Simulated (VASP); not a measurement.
KCl:

```
K Cl
1.0
     3.77117    0.00000    0.00000
     0.00000    3.77117    0.00000
     0.00000    0.00000    3.77117
K Cl
1 1
Direct
  0.00000 0.00000 0.00000
  0.50000 0.50000 0.50000
```

Base run:

| Property | Result |
| --- | --- |
| Program | VASP 6.6.1 |
| Functional | r2SCAN |
| Potentials or basis | VASP PAW PBE potentials, release 64 (K_sv, Cl) |
| Cutoff | 550 eV |
| k mesh | 4 × 4 × 4 |
| Occupations | gaussian, width 0.01 eV |
| Spin | no spin polarisation |

Its results: band gap on the k mesh 5.81 eV (least direct gap 6.02 eV); pressure 0.0 GPa.

Q: The run is repeated on the same cell with these changes: functional from r2SCAN to PBE; cutoff from 550 eV to 500 eV. What comes out?

A: Band gap on the k mesh 5.03 eV (least direct gap 5.24 eV); pressure 1.1 GPa.

Caveats: the structure was generated, so it needn't be the stable form of KCl; the PAW data sets were made with another functional, which shifts forces and pressure a little (at least some runs).

A k mesh can miss the band edges.

Wall time of the runs with 2 atoms in the input: PBE single point, 15 s; r2SCAN single point, 70 s. They ran on one MPI rank of AMD EPYC 7R43 (Zen 3). Launch command: `mpirun -np 1 vasp_std > vasp.out`. The times give a sense of scale, and aren't a controlled comparison. The hosts were shared with other jobs.
